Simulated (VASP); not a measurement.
# W3C4 (Pmm2) in VASP: single point with PBEsol

Aim: the single point of W3C4 with PBEsol.

Program: VASP 6.6.1. These are calculated values, not measurements. Logs are shortened: lines on timing, memory, paths and dates and some standing lists are left out, and cuts for length are marked.

## 1. The cell of the first run

It takes space group Pmm2 (No. 25, orthorhombic). The conventional cell has a = 2.907 Å, b = 5.673 Å, c = 5.034 Å, α = 90.00°, β = 90.00°, γ = 90.00°. C (site symmetry m) has 5 W at 2.20 to 2.21 Å and 8 C at 2.84 to 2.91 Å within 3.0 Å. C (site symmetry m) has 4 W at 2.19 to 2.20 Å and 8 C at 2.84 to 2.91 Å within 3.0 Å. W (site symmetry mm2) has 6 C at 2.19 to 2.21 Å and 6 W at 2.89 to 2.93 Å within 3.0 Å. W (site symmetry mm2) has 6 C at 2.20 Å and 4 W at 2.84 to 2.91 Å within 3.0 Å. W (site symmetry mm2) has 6 C at 2.20 Å and 8 W at 2.84 to 2.93 Å within 3.0 Å.

## 2. Single point, PBEsol

INCAR reads:

```
SYSTEM = W3C4
PREC = Accurate
ENCUT = 520
EDIFF = 1E-6
ISMEAR = -1
SIGMA = 0.1
LREAL = .False.
LASPH = .True.
NELM = 120
ALGO = Normal
ISIF = 2
LWAVE = .False.
LCHARG = .True.
GGA = PS
LELF = .True.
LVHAR = .True.
NBANDS = 38
GGA_COMPAT = .False.
```

KPOINTS reads:

```
regular mesh
0
Gamma
  2 4 2
  0 0 0
```

POSCAR reads:

```
W3C4
1.0
    5.8130000000      0.0000000000      0.0000000000
   -1.4532500000      2.5171030000      0.0000000000
    0.0000000000      0.0000000000      5.6732000000
C W
4 3
Direct
    0.3333333002      0.3333332009      0.2500000000
    0.3333333002      0.3333332009      0.7500000000
    0.8333333002      0.3333332009      0.2500000000
    0.8333333002      0.3333332009      0.7500000000
   -0.0043906545     -0.0043907619      0.5000000000
    0.5000000000      0.0000000000      0.0000000000
    0.5000000000      0.0000000000      0.5000000000
```

Potentials or basis: VASP PAW PBE potentials, release 64 (C, W_sv).

Run with:

```
$ cat potpaw_PBE.64/C/POTCAR potpaw_PBE.64/W_sv/POTCAR > POTCAR
$ mpirun -np 1 vasp_std > vasp.out
```

OUTCAR:

```text
SYSTEM = W3C4
   PREC = Accurate
   ENCUT = 520
   EDIFF = 1E-6
   ISMEAR = -1
   LREAL = .False.
   LASPH = .True.
   NELM = 120
   ISIF = 2
   GGA = PS

 ion  position               nearest neighbor table
   1  0.333  0.333  0.250-   6 2.20   7 2.20   6 2.20   7 2.20   5 2.21
   2  0.333  0.333  0.750-   6 2.20   7 2.20   6 2.20   7 2.20   5 2.21
   3  0.833  0.333  0.250-   5 2.19   5 2.19   6 2.20   7 2.20
   4  0.833  0.333  0.750-   5 2.19   5 2.19   6 2.20   7 2.20
   5  0.996  0.996  0.500-   3 2.19   4 2.19   3 2.19   4 2.19   1 2.21   2 2.21   7 2.89   7 2.89
                             7 2.93   7 2.93
   6  0.500  0.000  0.000-   3 2.20   4 2.20   1 2.20   2 2.20   1 2.20   2 2.20   7 2.84   7 2.84

   7  0.500  0.000  0.500-   3 2.20   4 2.20   1 2.20   2 2.20   1 2.20   2 2.20   6 2.84   6 2.84
                             5 2.89   5 2.89   5 2.93   5 2.93

  Warning from LATTYP: Monoclinic adjustment (A1->A3, A2->A1, A3->A2)!
  LATTYP: Found a simple orthorhombic cell.
 ALAT       =     2.9065001419
 B/A-ratio  =     1.7320507512
 C/A-ratio  =     1.9519008164

  Lattice vectors:

 A1 = (   1.4532500000,  -2.5171030000,   0.0000000000)
 A2 = (   4.3597500000,   2.5171030000,   0.0000000000)
 A3 = (   0.0000000000,   0.0000000000,   5.6732000000)

Analysis of symmetry for initial positions (statically):
=====================================================================
 Subroutine PRICEL returns:
 Original cell was already a primitive cell.

 Routine SETGRP: Setting up the symmetry group for a
 simple orthorhombic supercell.

 Subroutine GETGRP returns: Found  4 space group operations
 (whereof  4 operations were pure point group operations)
 out of a pool of  8 trial point group operations.

The static configuration has the point symmetry C_2v.

Analysis of symmetry for dynamics (positions and initial velocities):
=====================================================================
 Subroutine PRICEL returns:
 Original cell was already a primitive cell.

 Routine SETGRP: Setting up the symmetry group for a
 simple orthorhombic supercell.

 Subroutine GETGRP returns: Found  4 space group operations
 (whereof  4 operations were pure point group operations)
 out of a pool of  8 trial point group operations.

The dynamic configuration has the point symmetry C_2v.

 Subroutine INISYM returns: Found  4 space group operations
 (whereof  4 operations are pure point group operations),
 and found     1 'primitive' translations

----------------------------------------------------------------------------------------

                                     Primitive cell

  volume of cell :      83.0098

  direct lattice vectors                    reciprocal lattice vectors
     5.813000000  0.000000000  0.000000000     0.172028213  0.099320528  0.000000000
    -1.453250000  2.517103000  0.000000000     0.000000000  0.397282114  0.000000000
     0.000000000  0.000000000  5.673200000     0.000000000  0.000000000  0.176267362

  length of vectors
     5.813000000  2.906500142  5.673200000     0.198641067  0.397282114  0.176267362

  position of ions in fractional coordinates (direct lattice)
     0.333333300  0.333333201  0.250000000
     0.333333300  0.333333201  0.750000000
     0.833333300  0.333333201  0.250000000
     0.833333300  0.333333201  0.750000000
     0.995609346  0.995609238  0.500000000
     0.500000000  0.000000000  0.000000000
     0.500000000  0.000000000  0.500000000

  ion indices of the primitive-cell ions
   primitive index   ion index
                 1           1
                 2           2
                 3           3
                 4           4
                 5           5
                 6           6
                 7           7

----------------------------------------------------------------------------------------

 KPOINTS: regular mesh

Automatic generation of k-mesh.
 Grid dimensions read from file:
 generate k-points for:    2    4    2

 Generating k-lattice:

  Cartesian coordinates                     Fractional coordinates (reciprocal lattice)
     0.086014106  0.049660264  0.000000000     0.500000000  0.000000000  0.000000000
     0.000000000  0.099320528  0.000000000     0.000000000  0.250000000  0.000000000
     0.000000000  0.000000000  0.088133681     0.000000000  0.000000000  0.500000000

  Length of vectors
     0.099320533  0.099320528  0.088133681

  Shift w.r.t. Gamma in fractional coordinates (k-lattice)
     0.000000000  0.000000000  0.000000000

 Subroutine IBZKPT returns following result:
 ===========================================

 Found     10 irreducible k-points:

 Following reciprocal coordinates:
            Coordinates               Weight
  0.000000  0.000000  0.000000      1.000000
  0.500000  0.000000  0.000000      1.000000
  0.000000  0.250000  0.000000      4.000000
  0.000000  0.500000  0.000000      1.000000
  0.500000  0.500000  0.000000      1.000000
  0.000000  0.000000  0.500000      1.000000
  0.500000  0.000000  0.500000      1.000000
  0.000000  0.250000  0.500000      4.000000
  0.000000  0.500000  0.500000      1.000000
  0.500000  0.500000  0.500000      1.000000
   k-points           NKPTS =     10   k-points in BZ     NKDIM =     10   number of bands    NBANDS=     38
   number of dos      NEDOS =    301   number of ions     NIONS =      7
   total plane-waves  NPLWV =  48384
   dimension x,y,z NGX =    48 NGY =   24 NGZ =   42
   dimension x,y,z NGXF=    96 NGYF=   48 NGZF=   84
   ions per type =               4   3
   NGX,Y,Z   is equivalent  to a cutoff of  13.73, 13.73, 12.31 a.u.
   NGXF,Y,Z  is equivalent  to a cutoff of  27.46, 27.46, 24.62 a.u.
 SYSTEM =  W3C4
   PREC   = accura    normal or accurate (medium, high low for compatibility)
   ISTART =      0    job   : 0-new  1-cont  2-samecut
   ICHARG =      2    charge: 1-file 2-atom 10-const
   ISPIN  =      1    spin polarized calculation?
   LNONCOLLINEAR =      F non collinear calculations
   LSORBIT =      F    spin-orbit coupling
   LASPH  =      T    aspherical Exc in radial PAW
   ENCUT  =  520.0 eV  38.22 Ry    6.18 a.u.  10.81  5.40 10.55*2*pi/ulx,y,z
   NELM   =    120;   NELMIN=  2; NELMDL= -5     # of ELM steps
   EDIFF  = 0.1E-05   stopping-criterion for ELM
   LREAL  =      F    real-space projection
   EDIFFG = 0.1E-04   stopping-criterion for IOM
   NSW    =      0    number of steps for IOM
   IBRION =     -1    ionic relax: 0-MD 1-quasi-New 2-CG
   NFREE  =      0    steps in history (QN), initial steepest desc. (CG)
   ISIF   =      2    stress and relaxation
   ISYM   =      2    0-nonsym 1-usesym 2-fastsym
   POTIM  = 0.5000    time-step for ionic-motion
   TEBEG  =    0.0;   TEEND  =   0.0 temperature during run
   PSTRESS=    0.0 pullay stress
   NELECT =      58.0000    total number of electrons
   NUPDOWN=      -1.0000    fix difference up-down
   EMIN   =  10.00;   EMAX   =-10.00  energy-range for DOS
   EFERMI =   0.00;   METHOD = LEGACY
   ISMEAR =    -1;   SIGMA  =   0.10  broadening in eV -4-tet -1-fermi 0-gaus
   EFERMI_NEDOS =   21; number of points for ismear=-14 and -15
   IALGO  =     38    algorithm
   IMIX   =      4    mixing-type and parameters
     AMIX     =   0.40;   BMIX     =  1.00
     AMIX_MAG =   1.60;   BMIX_MAG =  1.00
  volume/ion in A,a.u.               =      11.86        80.03
  Fermi-wavevector in a.u.,A,eV,Ry     =   1.452695  2.745195 28.712674  2.110322
  Thomas-Fermi vector in A             =   2.570047
   LORBIT       =      0    0 simple, 1 ext, 2 COOP (PROOUT), +10 PAW based schemes
   GGA     = PS    functional components
   LHFCALC =     F    Hartree Fock is set to
   AEXX    =    0.0000 exact exchange contribution
   IVDW    =     0    specifies the selected vdW correction
   LEPSILON=     F    determine dielectric tensor
   LRPA    =     F    only Hartree local field effects (RPA)
 non-spin polarized calculation
  energy-cutoff  :      520.00
  volume of cell :       83.01
 maximum number of plane-waves:      2261
 NGX is ok and might be reduce to    48

 number of electron      58.0000001 magnetization

 Free energy of the ion-electron system (eV)
  ---------------------------------------------------
  ext. energy  EPLUGINS =         0.00000000
  ---------------------------------------------------
  free energy    TOTEN  =       -74.96463516 eV

  energy without entropy =      -74.84311533  energy(sigma->0) =      -74.90387524

 E-fermi :   7.7401     XC(G=0): -12.5723

 val. band max:        7.6671739783   @ k =   0.5000   0.5000   0.0000
 cond. band min:       7.7906768208   @ k =   0.0000   0.2500   0.0000
 fundamental gap:      0.1235028424
 Fermi energy:         7.7400964857

 k-point     1 :       0.0000    0.0000    0.0000
  band No.  band energies     occupation
      1     -66.5075      2.00000
      2     -65.8230      2.00000
      3     -65.6697      2.00000
      4     -30.8699      2.00000
      5     -30.7544      2.00000
      6     -30.5125      2.00000
[... 30 lines left out ...]
     37      12.8968      0.00000
     38      12.9653      0.00000

 k-point     2 :       0.5000    0.0000    0.0000
  band No.  band energies     occupation
      1     -66.5074      2.00000
      2     -65.8172      2.00000
      3     -65.6754      2.00000
      4     -30.8679      2.00000
      5     -30.7520      2.00000
      6     -30.5124      2.00000
[... 30 lines left out ...]
     37      12.6404      0.00000
     38      13.2090      0.00000

 k-point     3 :       0.0000    0.2500    0.0000
  band No.  band energies     occupation
      1     -66.4932      2.00000
      2     -65.8040      2.00000
      3     -65.6594      2.00000
      4     -30.8272      2.00000
      5     -30.7889      2.00000
      6     -30.7223      2.00000
[... 30 lines left out ...]
     37      12.8984      0.00000
[... 207 lines left out ...]
 k-point     9 :       0.0000    0.5000    0.5000
  band No.  band energies     occupation
      1     -66.4783      2.00000
      2     -65.7884      2.00000
      3     -65.6462      2.00000
      4     -31.0477      2.00000
      5     -30.6914      2.00000
      6     -30.6173      2.00000
[... 30 lines left out ...]
     37      12.9192      0.00000
     38      13.8385      0.00000

 k-point    10 :       0.5000    0.5000    0.5000
  band No.  band energies     occupation
      1     -66.4783      2.00000
      2     -65.7884      2.00000
      3     -65.6463      2.00000
      4     -31.0478      2.00000
      5     -30.6909      2.00000
      6     -30.6175      2.00000
[... 30 lines left out ...]
     37      13.0578      0.00000
     38      13.1609      0.00000

------------------------ aborting loop because EDIFF is reached ----------------------------------------

  FORCE on cell =-STRESS in cart. coord.  units (eV):
  Direction    XX          YY          ZZ          XY          YZ          ZX
  --------------------------------------------------------------------------------------
  -------------------------------------------------------------------------------------
  Total       -5.9156920     -3.4729671    -14.5197577     -2.1154623      0.0000000      0.0000000
  in kB     -114.1791303    -67.0319500   -280.2467258    -40.8306661      0.0000000      0.0000000
  external PRESSURE =    -153.8192687 kB  Pullay stress =       0.0000000 kB

 VOLUME and BASIS-vectors are now :
 -----------------------------------------------------------------------------
  energy-cutoff  :      520.00
  volume of cell :       83.01
      direct lattice vectors                 reciprocal lattice vectors
     5.813000000  0.000000000  0.000000000     0.172028213  0.099320528  0.000000000
    -1.453250000  2.517103000  0.000000000     0.000000000  0.397282114  0.000000000
     0.000000000  0.000000000  5.673200000     0.000000000  0.000000000  0.176267362

 POSITION                                       TOTAL-FORCE (eV/Angst)
 -----------------------------------------------------------------------------------
      1.45325      0.83903      1.41830         0.939955      0.542683      0.412457
      1.45325      0.83903      4.25490         0.939955      0.542683     -0.412457
      4.35975      0.83903      1.41830        -1.313445     -0.758318      1.247171
      4.35975      0.83903      4.25490        -1.313445     -0.758318     -1.247171
      4.34061      2.50605      2.83660        -0.002669     -0.001541      0.000000
      2.90650      0.00000      0.00000         0.986018      0.569278      0.000000
      2.90650      0.00000      2.83660        -0.236369     -0.136467      0.000000
 -----------------------------------------------------------------------------------
    total drift:                               -0.000081      0.000631      0.000000

  FREE ENERGIE OF THE ION-ELECTRON SYSTEM (eV)
  ---------------------------------------------------
  free  energy   TOTEN  =       -74.9646351567 eV

  energy  without entropy=      -74.8431153257  energy(sigma->0) =      -74.90387524
```

It took 32 s on 1 thread of Intel Xeon 8481C, shared host; peak memory 0.21 GiB.

Results:

```yaml
Free_energy: -74.9646 eV
Pressure: -15.4 GPa
Largest_force: 1.964 eV/Å
Band_gap_on_the_k_mesh: zero (bands 29 and 30 overlap by 1.05 eV)
```

Forces on the atoms (eV/Å):
```
C    0.940  0.543  0.412
C    0.940  0.543 -0.412
C   -1.313 -0.758  1.247
C   -1.313 -0.758 -1.247
W   -0.003 -0.002  0.000
W    0.986  0.569  0.000
W   -0.236 -0.136  0.000
```

Stress tensor (GPa, compression positive):
```
-11.42  -4.08   0.00
 -4.08  -6.70   0.00
  0.00   0.00 -28.02
```

Levels at points of the mesh, in eV from the Fermi level:
```tsv
k point	band 26	band 27	band 28	band 29	band 30	band 31	band 32	band 33
(0.00, 0.00, 0.00)	-0.41	-0.40	0.15	0.16	0.75	0.97	1.45	2.81
(0.50, 0.00, 0.00)	-1.54	-1.35	-1.01	-0.55	0.74	1.09	1.67	2.80
(0.00, 0.50, 0.00)	-1.61	-0.92	-0.29	0.46	0.47	1.20	1.94	4.24
(0.50, 0.50, 0.00)	-1.81	-0.94	-0.63	-0.07	0.16	1.35	2.45	3.45
(0.00, 0.00, 0.50)	-1.32	-0.80	-0.78	-0.30	0.56	1.70	1.96	2.29
(0.50, 0.00, 0.50)	-2.14	-1.29	-1.07	-0.49	0.55	0.68	1.49	1.65
(0.00, 0.50, 0.50)	-2.03	-1.62	-0.81	0.97	1.13	1.25	1.33	3.98
(0.50, 0.50, 0.50)	-1.74	-1.63	-1.58	-0.30	0.46	1.36	2.55	3.74
```

Caveat: the k points lie up to 0.62 Å⁻¹ apart, too coarse for converged energies and pressures of a metal; the PAW data sets were made with another functional, which shifts forces and pressure a little; spin-orbit coupling is left out, which moves the levels of the heavy elements.

The gap in the log of VASP goes by the Fermi energy; the results here count the filled bands.